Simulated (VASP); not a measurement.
Here is a VASP 6.6.1 calculation.

INCAR

```
SYSTEM = VN2
ALGO = Normal ; EDIFF = 1E-7
ENCUT = 520 ; GGA = CA
ISIF = 2 ; ISMEAR = 0
LASPH = .TRUE. ; LCHARG = .TRUE.
LELF = .TRUE. ; LREAL = .FALSE.
LVHAR = .TRUE. ; LWAVE = .FALSE.
NBANDS = 32 ; NELM = 100
PREC = Accurate ; SIGMA = 0.1
```

The input KPOINTS:

```
k-points
0
G
  12 12 12
  0 0 0
```

POSCAR

```
VN2
1.0
   -2.1507500000      2.1507500000      2.4913500000
    2.1507500000     -2.1507500000      2.4913500000
    2.1507500000      2.1507500000     -2.4913500000
V N
2 4
Direct
    0.2500000000      0.2500000000      0.0000000000
    0.7500000000      0.7500000000      0.0000000000
    0.1151000000      0.6151000000      0.7302000000
    0.6151000000      0.8849000000      0.5000000000
    0.8849000000      0.3849000000      0.2698000000
    0.3849000000      0.1151000000      0.5000000000
```

Potentials or basis: VASP PAW LDA potentials, release 64 (V_sv, N).

The run is started by

```bash
$ cat potpaw_LDA.64/V_sv/POTCAR potpaw_LDA.64/N/POTCAR > POTCAR
$ mpirun -np 1 vasp_std > vasp.out
```

(1) Estimate the largest force.

(2) Estimate the pressure.

(3) What does it give for the band gap on the k mesh?

Results:

(1) 0.543 eV/Å.

(2) -18.5 GPa.

(3) zero (bands 23 and 24 overlap by 0.36 eV).

Caveat: the cell stands under tension; the run has no spin polarisation.

Time and hardware: the LDA single point behind this (6 atoms in its input) took 2.4 min on one MPI rank of AMD EPYC 9R45 (Zen 5). The host was shared with other jobs, which can slow a run.
